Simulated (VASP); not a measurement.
# Pr2SbSe2 (P-3m1) in VASP: a series of runs

The runs below take Pr2SbSe2 through single point, relaxation of cell and atoms, with PBE.

Program: VASP 6.6.1. These are calculated values, not measurements. Logs are shortened: lines on timing, memory, paths and dates and some standing lists are left out, and cuts for length are marked.

**1. The cell of the first run**

The structure is trigonal, space group P-3m1 (No. 164). Conventional cell: a = 4.466 Å, b = 4.466 Å, c = 7.412 Å, α = 90.00°, β = 90.00°, γ = 120.00°. Within 3.5 Å of Pr (site symmetry 3m) lie 4 Se at 2.67 to 2.78 Å and 3 Sb at 3.17 Å. Sb (site symmetry -3m) has 6 Pr at 3.17 Å and 6 Se at 3.88 Å within 4.2 Å. Se (site symmetry 3m) has 4 Pr at 2.67 to 2.78 Å and 3 Se at 3.04 Å within 3.5 Å.

The cell was built from a structure type or drawn by symmetry, and may not be a known phase.

**2. Single point, PBE**

Contents of INCAR:

```
PREC = Accurate
ENCUT = 520
EDIFF = 1E-6
ISMEAR = 0
SIGMA = 0.1
LREAL = F
LASPH = T
NELM = 80
ALGO = Normal
ISIF = 2
LWAVE = F
LCHARG = T
GGA = PE
LELF = T
LVHAR = T
NBANDS = 30
```

Contents of KPOINTS:

```
regular mesh
0
Gamma
  6 6 4
```

Contents of POSCAR:

```
Pr2SbSe2
1.0
    4.4656360200      0.0000000000      0.0000000000
   -2.2328180100      3.8673542400      0.0000000000
    0.0000000000      0.0000000000      7.4119775500
Pr Sb Se
2 1 2
Direct
    0.3333333300      0.6666666700      0.2490000000
    0.6666666700      0.3333333300      0.7510000000
    0.0000000000      0.0000000000      0.0000000000
    0.6666666700      0.3333333300      0.3910000000
    0.3333333300      0.6666666700      0.6090000000
```

Potentials or basis: VASP PAW PBE potentials, release 64 (Pr, Sb, Se).

Run with:

```bash
> cat potpaw_PBE.64/Pr/POTCAR potpaw_PBE.64/Sb/POTCAR potpaw_PBE.64/Se/POTCAR > POTCAR
> mpirun -np 1 vasp_std > vasp.out
```

OUTCAR:

```text
PREC = Accurate
   ENCUT = 520
   EDIFF = 1E-6
   ISMEAR = 0
   LREAL = F
   LASPH = T
   NELM = 80
   ISIF = 2
   GGA = PE

 ion  position               nearest neighbor table
   1  0.333  0.667  0.249-   5 2.67   4 2.78   4 2.78   4 2.78   3 3.17   3 3.17   3 3.17
   2  0.667  0.333  0.751-   4 2.67   5 2.78   5 2.78   5 2.78   3 3.17   3 3.17   3 3.17
   3  0.000  0.000  0.000-   1 3.17   2 3.17   2 3.17   1 3.17   2 3.17   1 3.17
   4  0.667  0.333  0.391-   2 2.67   1 2.78   1 2.78   1 2.78
   5  0.333  0.667  0.609-   1 2.67   2 2.78   2 2.78   2 2.78

  LATTYP: Found a hexagonal cell.
 ALAT       =     4.4656360200
 C/A-ratio  =     1.6597809398

  Lattice vectors:

 A1 = (   4.4656360200,   0.0000000000,   0.0000000000)
 A2 = (  -2.2328180100,   3.8673542400,   0.0000000000)
 A3 = (   0.0000000000,   0.0000000000,   7.4119775500)

Analysis of symmetry for initial positions (statically):
=====================================================================
 Subroutine PRICEL returns:
 Original cell was already a primitive cell.

 Routine SETGRP: Setting up the symmetry group for a
 hexagonal supercell.

 Subroutine GETGRP returns: Found 12 space group operations
 (whereof 12 operations were pure point group operations)
 out of a pool of 24 trial point group operations.

The static configuration has the point symmetry D_3d.

Analysis of symmetry for dynamics (positions and initial velocities):
=====================================================================
 Subroutine PRICEL returns:
 Original cell was already a primitive cell.

 Routine SETGRP: Setting up the symmetry group for a
 hexagonal supercell.

 Subroutine GETGRP returns: Found 12 space group operations
 (whereof 12 operations were pure point group operations)
 out of a pool of 24 trial point group operations.

The dynamic configuration has the point symmetry D_3d.

 Subroutine INISYM returns: Found 12 space group operations
 (whereof 12 operations are pure point group operations),
 and found     1 'primitive' translations

----------------------------------------------------------------------------------------

                                     Primitive cell

  volume of cell :     128.0063

  direct lattice vectors                    reciprocal lattice vectors
     4.465636020  0.000000000  0.000000000     0.223932268  0.129287355  0.000000000
    -2.232818010  3.867354240  0.000000000     0.000000000  0.258574710  0.000000000
     0.000000000  0.000000000  7.411977550     0.000000000  0.000000000  0.134916761

  length of vectors
     4.465636020  4.465636022  7.411977550     0.258574710  0.258574710  0.134916761

  position of ions in fractional coordinates (direct lattice)
     0.333333330  0.666666670  0.249000000
     0.666666670  0.333333330  0.751000000
     0.000000000  0.000000000  0.000000000
     0.666666670  0.333333330  0.391000000
     0.333333330  0.666666670  0.609000000

  ion indices of the primitive-cell ions
   primitive index   ion index
                 1           1
                 2           2
                 3           3
                 4           4
                 5           5

----------------------------------------------------------------------------------------

 KPOINTS: regular mesh

Automatic generation of k-mesh.
 Grid dimensions read from file:
 generate k-points for:    6    6    4

 Generating k-lattice:

  Cartesian coordinates                     Fractional coordinates (reciprocal lattice)
     0.037322045  0.021547892  0.000000000     0.166666667  0.000000000  0.000000000
     0.000000000  0.043095785  0.000000000     0.000000000  0.166666667  0.000000000
     0.000000000  0.000000000  0.033729190     0.000000000  0.000000000  0.250000000

  Length of vectors
     0.043095785  0.043095785  0.033729190

  Shift w.r.t. Gamma in fractional coordinates (k-lattice)
     0.000000000  0.000000000  0.000000000

 Subroutine IBZKPT returns following result:
 ===========================================

 Found     24 irreducible k-points:

 Following reciprocal coordinates:
            Coordinates               Weight
  0.000000  0.000000  0.000000      1.000000
  0.166667 -0.000000  0.000000      6.000000
  0.333333 -0.000000  0.000000      6.000000
  0.500000  0.000000  0.000000      3.000000
  0.166667  0.166667  0.000000      6.000000
  0.333333  0.166667  0.000000     12.000000
[... 16 lines left out ...]
  0.333333  0.166667  0.500000     12.000000
  0.333333  0.333333  0.500000      2.000000
   k-points           NKPTS =     24   k-points in BZ     NKDIM =     24   number of bands    NBANDS=     30
   number of dos      NEDOS =    301   number of ions     NIONS =      5
   total plane-waves  NPLWV =  72576
   dimension x,y,z NGX =    36 NGY =   36 NGZ =   56
   dimension x,y,z NGXF=    72 NGYF=   72 NGZF=  112
   ions per type =               2   1   2
   NGX,Y,Z   is equivalent  to a cutoff of  13.40, 13.40, 12.56 a.u.
   NGXF,Y,Z  is equivalent  to a cutoff of  26.80, 26.80, 25.12 a.u.
 SYSTEM =  unknown system
   PREC   = accura    normal or accurate (medium, high low for compatibility)
   ISTART =      0    job   : 0-new  1-cont  2-samecut
   ICHARG =      2    charge: 1-file 2-atom 10-const
   ISPIN  =      1    spin polarized calculation?
   LNONCOLLINEAR =      F non collinear calculations
   LSORBIT =      F    spin-orbit coupling
   LASPH  =      T    aspherical Exc in radial PAW
   ENCUT  =  520.0 eV  38.22 Ry    6.18 a.u.   8.30  8.30 13.78*2*pi/ulx,y,z
   NELM   =     80;   NELMIN=  2; NELMDL= -5     # of ELM steps
   EDIFF  = 0.1E-05   stopping-criterion for ELM
   LREAL  =      F    real-space projection
   EDIFFG = 0.1E-04   stopping-criterion for IOM
   NSW    =      0    number of steps for IOM
   IBRION =     -1    ionic relax: 0-MD 1-quasi-New 2-CG
   NFREE  =      0    steps in history (QN), initial steepest desc. (CG)
   ISIF   =      2    stress and relaxation
   ISYM   =      2    0-nonsym 1-usesym 2-fastsym
   POTIM  = 0.5000    time-step for ionic-motion
   TEBEG  =    0.0;   TEEND  =   0.0 temperature during run
   PSTRESS=    0.0 pullay stress
   NELECT =      43.0000    total number of electrons
   NUPDOWN=      -1.0000    fix difference up-down
   EMIN   =  10.00;   EMAX   =-10.00  energy-range for DOS
   EFERMI =   0.00;   METHOD = LEGACY
   ISMEAR =     0;   SIGMA  =   0.10  broadening in eV -4-tet -1-fermi 0-gaus
   EFERMI_NEDOS =   21; number of points for ismear=-14 and -15
   IALGO  =     38    algorithm
   IMIX   =      4    mixing-type and parameters
     AMIX     =   0.40;   BMIX     =  1.00
     AMIX_MAG =   1.60;   BMIX_MAG =  1.00
  volume/ion in A,a.u.               =      25.60       172.77
  Fermi-wavevector in a.u.,A,eV,Ry     =   1.138030  2.150566 17.621084  1.295113
  Thomas-Fermi vector in A             =   2.274735
   LORBIT       =      0    0 simple, 1 ext, 2 COOP (PROOUT), +10 PAW based schemes
   GGA     = PE    functional components
   LHFCALC =     F    Hartree Fock is set to
   AEXX    =    0.0000 exact exchange contribution
   IVDW    =     0    specifies the selected vdW correction
   LEPSILON=     F    determine dielectric tensor
   LRPA    =     F    only Hartree local field effects (RPA)
 non-spin polarized calculation
 Gauss-broadening in eV      SIGMA  =   0.10
  energy-cutoff  :      520.00
  volume of cell :      128.01
 maximum number of plane-waves:      3472
 NGX is ok and might be reduce to    36
   NGX = 17   NGY = 17   NGZ = 27

 number of electron      43.0000000 magnetization

 Free energy of the ion-electron system (eV)
  ---------------------------------------------------
  ext. energy  EPLUGINS =         0.00000000
  ---------------------------------------------------
  free energy    TOTEN  =       -27.18683623 eV

  energy without entropy =      -26.97261008  energy(sigma->0) =      -27.07972315

 E-fermi :   6.6889     XC(G=0): -10.2258

 val. band max:        6.6882720171   @ k =  -0.1667   0.5000   0.2500
 cond. band min:       6.6894706798   @ k =   0.1667   0.1667   0.0000
 fundamental gap:      0.0011986626
 Fermi energy:         6.6888613193

 k-point     1 :       0.0000    0.0000    0.0000
  band No.  band energies     occupation
      1     -29.1121      2.00000
      2     -29.0899      2.00000
      3     -11.9667      2.00000
      4     -11.2637      2.00000
      5     -11.1949      2.00000
      6     -11.1949      2.00000
[... 22 lines left out ...]
     29       6.9168      0.00126
     30       6.9226      0.00095

 k-point     2 :       0.1667   -0.0000    0.0000
  band No.  band energies     occupation
      1     -29.1072      2.00000
      2     -29.0876      2.00000
      3     -11.9245      2.00000
      4     -11.3269      2.00000
      5     -11.2665      2.00000
      6     -11.2428      2.00000
[... 22 lines left out ...]
     29       6.9126      0.00156
     30       6.9876      0.00002

 k-point     3 :       0.3333   -0.0000    0.0000
  band No.  band energies     occupation
      1     -29.0966      2.00000
      2     -29.0836      2.00000
      3     -11.8411      2.00000
      4     -11.5589      2.00000
      5     -11.3889      2.00000
      6     -11.3075      2.00000
[... 22 lines left out ...]
     29       6.8815      0.00643
     30       6.9604      0.00012

 k-point     4 :       0.5000    0.0000    0.0000
  band No.  band energies     occupation
      1     -29.0904      2.00000
      2     -29.0827      2.00000
      3     -11.7953      2.00000
      4     -11.6894      2.00000
      5     -11.4067      2.00000
      6     -11.3559      2.00000
[... 22 lines left out ...]
     29       6.8827      0.00612
     30       6.9479      0.00025

 k-point     5 :       0.1667    0.1667    0.0000
  band No.  band energies     occupation
      1     -29.0994      2.00000
      2     -29.0845      2.00000
      3     -11.8596      2.00000
      4     -11.4761      2.00000
      5     -11.3703      2.00000
      6     -11.2915      2.00000
[... 22 lines left out ...]
     29       6.9074      0.00200
     30       6.9445      0.00030
[... 526 lines left out ...]
     29       6.9338      0.00053
     30       6.9418      0.00035

 k-point    22 :       0.1667    0.1667    0.5000
  band No.  band energies     occupation
      1     -29.0947      2.00000
      2     -29.0892      2.00000
      3     -11.8456      2.00000
      4     -11.5489      2.00000
      5     -11.3068      2.00000
      6     -11.2937      2.00000
[... 22 lines left out ...]
     29       6.9089      0.00186
     30       6.9987      0.00001

 k-point    23 :       0.3333    0.1667    0.5000
  band No.  band energies     occupation
      1     -29.0878      2.00000
      2     -29.0852      2.00000
      3     -11.8306      2.00000
      4     -11.6932      2.00000
      5     -11.3363      2.00000
      6     -11.3241      2.00000
[... 22 lines left out ...]
     29       6.9005      0.00277
     30       6.9513      0.00021

 k-point    24 :       0.3333    0.3333    0.5000
  band No.  band energies     occupation
      1     -29.0847      2.00000
      2     -29.0847      2.00000
      3     -11.7600      2.00000
      4     -11.7600      2.00000
      5     -11.3597      2.00000
      6     -11.3519      2.00000
[... 22 lines left out ...]
     29       6.8420      0.03034
     30       6.9368      0.00045

------------------------ aborting loop because EDIFF is reached ----------------------------------------

  FORCE on cell =-STRESS in cart. coord.  units (eV):
  Direction    XX          YY          ZZ          XY          YZ          ZX
  --------------------------------------------------------------------------------------
  -------------------------------------------------------------------------------------
  Total        7.2425282      7.2425282     11.6555476     -0.0000000      0.0000000      0.0000000
  in kB       90.6503336     90.6503337    145.8854215     -0.0000000      0.0000000      0.0000000
  external PRESSURE =     109.0620296 kB  Pullay stress =       0.0000000 kB

 VOLUME and BASIS-vectors are now :
 -----------------------------------------------------------------------------
  energy-cutoff  :      520.00
  volume of cell :      128.01
      direct lattice vectors                 reciprocal lattice vectors
     4.465636020  0.000000000  0.000000000     0.223932268  0.129287355  0.000000000
    -2.232818010  3.867354240  0.000000000     0.000000000  0.258574710  0.000000000
     0.000000000  0.000000000  7.411977550     0.000000000  0.000000000  0.134916761

 POSITION                                       TOTAL-FORCE (eV/Angst)
 -----------------------------------------------------------------------------------
     -0.00000      2.57824      1.84558        -0.000000     -0.000000     -1.406199
      2.23282      1.28912      5.56640         0.000000      0.000000      1.406199
      0.00000      0.00000      0.00000         0.000000      0.000000      0.000000
      2.23282      1.28912      2.89808         0.000000     -0.000000     -2.009414
     -0.00000      2.57824      4.51389         0.000000      0.000000      2.009414
 -----------------------------------------------------------------------------------
    total drift:                                0.000000     -0.000000      0.000000

  FREE ENERGIE OF THE ION-ELECTRON SYSTEM (eV)
  ---------------------------------------------------
  free  energy   TOTEN  =       -27.1868362320 eV

  energy  without entropy=      -26.9726100756  energy(sigma->0) =      -27.07972315
```

Wall time 2.6 min (1 thread of Intel Xeon 6975P-C (Granite Rapids), shared host); peak memory 0.31 GiB.

Results:

```yaml
Free_energy: -27.1868 eV
Pressure: 10.9 GPa
Largest_force: 2.009 eV/Å
Band_gap_on_the_k_mesh: zero (an odd number of electrons rules out a gap without spin polarisation)
```

Forces on the atoms (eV/Å):
```
Pr   0.000  0.000 -1.406
Pr   0.000  0.000  1.406
Sb   0.000  0.000  0.000
Se   0.000  0.000 -2.009
Se   0.000  0.000  2.009
```

Stress tensor (GPa, compression positive):
```
 9.07  0.00  0.00
 0.00  9.07  0.00
 0.00  0.00 14.59
```

Caveat: the cell stands under pressure; spin-orbit coupling is left out, which moves the levels of the heavy elements; the run has no spin polarisation; semilocal functionals describe open f shells poorly, which spoils levels, moments and volumes; forces of over 1 eV/Å act on the atoms, so gaps and moduli don't describe the material at rest.

**3. Relaxation of cell and atoms, PBE**

Contents of INCAR:

```
SYSTEM = Pr2SbSe2
PREC = Accurate ; ENCUT = 600
EDIFF = 1E-6 ; ISMEAR = 0
SIGMA = 0.1 ; LREAL = .FALSE.
LASPH = .TRUE. ; NELM = 80
ALGO = Normal ; ISIF = 3
LWAVE = .FALSE. ; LCHARG = .FALSE.
GGA = PE ; IBRION = 2
NSW = 90 ; EDIFFG = -0.04
```

Contents of KPOINTS:

```
regular mesh
0
G
  6 6 4
  0 0 0
```

POSCAR is that of step 2.

Potentials or basis: VASP PAW PBE potentials, release 64 (Pr, Sb, Se).

Run with:

```bash
> cat potpaw_PBE.64/Pr/POTCAR potpaw_PBE.64/Sb/POTCAR potpaw_PBE.64/Se/POTCAR > POTCAR
> mpirun -np 1 vasp_std > vasp.out
```

It took 42 min on 1 thread of Intel Xeon 6975P-C (Granite Rapids), shared host; peak memory 0.42 GiB.

It converged, with:

```yaml
Free_energy: -28.1420 eV
Relaxed_volume: 29.41 Å³/atom
Relaxed_cell: a = 4.728 Å, b = 4.728 Å, c = 7.596 Å, α = 90.00°, β = 90.00°, γ = 120.00°
Space_group_after_relaxing_to_0.1_Å: P-3m1 (No. 164)
Energy_gained_by_relaxing: 192.1 meV/atom
Ionic_steps: 15
Pressure_after_relaxing: 0.0 GPa
Largest_force_after_relaxing: 0.031 eV/Å
Band_gap_on_the_k_mesh: zero (an odd number of electrons rules out a gap without spin polarisation)
```

Forces on the atoms (eV/Å):
```
Pr   0.000  0.000  0.031
Pr   0.000  0.000 -0.031
Sb   0.000  0.000  0.000
Se   0.000  0.000  0.006
Se   0.000  0.000 -0.006
```

The path:
| step | energy change (eV) | largest force (eV/Å) | pressure (GPa) | volume (Å³) |
| --- | --- | --- | --- | --- |
| 1 | 0.0000 | 2.0134 | 10.95 | 128.01 |
| 2 | -0.5941 | 0.6291 | -4.80 | 163.14 |
| 3 | -0.8111 | 0.8019 | -0.83 | 149.01 |
| 4 | -0.8139 | 0.8117 | -0.57 | 148.57 |
| 5 | -0.8692 | 0.5802 | -0.01 | 147.02 |
| 6 | -0.9048 | 0.2690 | 0.93 | 144.95 |
| 7 | -0.9066 | 0.1796 | 1.21 | 144.36 |
| 8 | -0.9379 | 0.0599 | 0.03 | 147.49 |
| 9 | -0.9410 | 0.0123 | -0.44 | 148.87 |
| 10 | -0.9514 | 0.0323 | -0.25 | 148.08 |
| 11 | -0.9581 | 0.0564 | 0.05 | 147.02 |
| 12 | -0.9588 | 0.0642 | 0.17 | 146.61 |
| 13 | -0.9598 | 0.0623 | -0.17 | 147.36 |
| 14 | -0.9598 | 0.0633 | -0.08 | 147.27 |
| 15 | -0.9604 | 0.0306 | 0.03 | 147.04 |

Final structure:
```cif
data_structure
_symmetry_space_group_name_H-M 'P 1'
_symmetry_Int_Tables_number 1
_cell_length_a 4.7279
_cell_length_b 4.7279
_cell_length_c 7.5955
_cell_angle_alpha 90.000
_cell_angle_beta 90.000
_cell_angle_gamma 120.000
_cell_volume 147.04
loop_
_atom_site_label
_atom_site_type_symbol
_atom_site_fract_x
_atom_site_fract_y
_atom_site_fract_z
_atom_site_occupancy
Pr1 Pr 0.33333 0.66667 0.24284 1
Pr2 Pr 0.66667 0.33333 0.75716 1
Sb1 Sb 0.00000 0.00000 0.00000 1
Se1 Se 0.66667 0.33333 0.35817 1
Se2 Se 0.33333 0.66667 0.64183 1
```

Levels at points of the mesh, in eV from the Fermi level:
| k point | band 17 | band 18 | band 19 | band 20 | band 21 | band 22 | band 23 | band 24 |
| --- | --- | --- | --- | --- | --- | --- | --- | --- |
| (0.00, 0.00, 0.00) | -2.85 | -0.65 | -0.65 | -0.56 | 0.01 | 0.02 | 0.02 | 0.13 |
| (0.50, 0.00, 0.00) | -1.84 | -1.79 | -1.29 | -0.79 | -0.02 | 0.00 | 0.01 | 0.09 |
| (0.00, 0.00, 0.50) | -1.64 | -1.26 | -0.70 | -0.70 | 0.04 | 0.04 | 0.04 | 0.07 |
| (0.50, 0.00, 0.50) | -1.81 | -1.31 | -1.19 | -0.76 | -0.01 | 0.00 | 0.02 | 0.07 |

Caveat: spin-orbit coupling is left out, which moves the levels of the heavy elements; the run has no spin polarisation; semilocal functionals describe open f shells poorly, which spoils levels, moments and volumes.
